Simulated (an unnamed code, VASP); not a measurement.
# Two plane-wave programs on CaAl2Ge2

The input POSCAR:

```
CaAl2Ge2
1.0
    4.1706662900      0.0000000000      0.0000000000
   -2.0853331400      3.6119029600      0.0000000000
    0.0000000000      0.0000000000      7.1394124100
Ca Al Ge
1 2 2
Direct
    0.0000000000      0.0000000000      0.0000000000
    0.3333333300      0.6666666700      0.6279392900
    0.6666666700      0.3333333300      0.3720607100
    0.3333333300      0.6666666700      0.2615529100
    0.6666666700      0.3333333300      0.7384470900
```

INCAR.step1

```
PREC = Accurate
ENCUT = 550
ISMEAR = -1
SIGMA = 0.1
LREAL = False
LASPH = True
NELM = 120
NBANDS = 30
GGA = PE
ALGO = Normal
EDIFF = 1E-5
LWAVE = True
LCHARG = False
GGA_COMPAT = False
```

INCAR.step2

```
PREC = Accurate
ENCUT = 550
EDIFF = 1E-6
ISMEAR = -1
SIGMA = 0.1
LREAL = False
LASPH = True
NELM = 120
ALGO = Normal
ISIF = 2
LWAVE = False
LCHARG = False
METAGGA = R2SCAN
LMIXTAU = True
NBANDS = 30
ISTART = 1
GGA_COMPAT = False
```

Contents of KPOINTS:

```
Automatic mesh
0
Gamma
  9 9 5
```

Input for the unnamed code:

```yaml
crystal:
  lattice:
    - [4.17066629, 0.0, 0.0]
    - [-2.08533314, 3.61190296, 0.0]
    - [0.0, 0.0, 7.13941241]
  atoms:
    - { symbol: Ca, position: [0.0, 0.0, 0.0] }
    - { symbol: Al, position: [0.33333333, 0.66666667, 0.62793929] }
    - { symbol: Al, position: [0.66666667, 0.33333333, 0.37206071] }
    - { symbol: Ge, position: [0.33333333, 0.66666667, 0.26155291] }
    - { symbol: Ge, position: [0.66666667, 0.33333333, 0.73844709] }
  symmetry: { tolerance: 0.0003 }
hamiltonian:
  xc: r2scan
  pseudopotentials: { kind: paw, paw: { folder: soft_1 } }
basis:
  ecutwfc: 500
magnetization:
  spin_polarized: false
scf:
  occupations: { method: fermi_dirac, width: 0.1 }
kpoints:
  mp_grid: { grid: [9, 9, 5], shift: [0, 0, 0] }
  band_path:
    path:
      - [0.0, 0.0, 0.0]
      - [0.5, 0.0, 0.0]
      - [0.33333333, 0.33333333, 0.0]
      - [0.0, 0.0, 0.0]
      - [0.0, 0.0, 0.5]
      - [0.5, 0.0, 0.5]
      - [0.33333333, 0.33333333, 0.5]
      - [0.0, 0.0, 0.5]
      - [0.5, 0.0, 0.5]
      - [0.5, 0.0, 0.0]
      - [0.33333333, 0.33333333, 0.5]
    npoints: 11
output:
  forces: true
  stress: true
  eigenvalues: true
  bader: true
  populations: true
  elf: true
  write_potential: true
  write_density: true
  volumetric_format: npy
  dos:
    e_range: [-12, 8]
    de: 0.05
    projected: { site_lists: { Al: [Al], Ca: [Ca], Ge: [Ge] } }
```

Alike in both runs: task single point; functional r2SCAN; k mesh 9 × 9 × 5; occupations fermi-dirac, width 0.1 eV; no spin polarisation.

```csv
,VASP,unnamed code
version,VASP 6.6.1,unnamed code
potentials or method,"VASP PAW PBE potentials, release 64 (Ca_sv, Al, Ge_d)",PAW plane waves
plane-wave cutoff (eV),550,500
valence electrons in the cell,44,44
```

```tsv
	VASP	unnamed code	unnamed code less VASP
pressure (GPa)	0.0	0.0	-0.01
rms of the force components (eV/Å)	0.009	0.002	-0.0077
```

VASP's potentials were made for PBE, not for r2SCAN. Atom by atom the forces differ by 0.011 eV/Å (rms over components).

How long it took:

|  | unnamed code | VASP |
| --- | --- | --- |
| wall time | 47 s | not given |
| run on | 2 threads | 1 core |
| processor | Arm Neoverse V1 | Intel Xeon Platinum 8259CL (Skylake/Cascade Lake) |
| launch command | `dft run input.yaml --threads 2 --pin off --max-ram 5632MiB --backend cpu --events-out ev --progress --plain --runs-dir out` | `mpirun -np 1 vasp_std > vasp.out` |

Each time is that of a single run on a host shared with other jobs, which can slow it. A time includes anything else that the run computed. The unnamed code was a development build. These times show the scale of the cost.
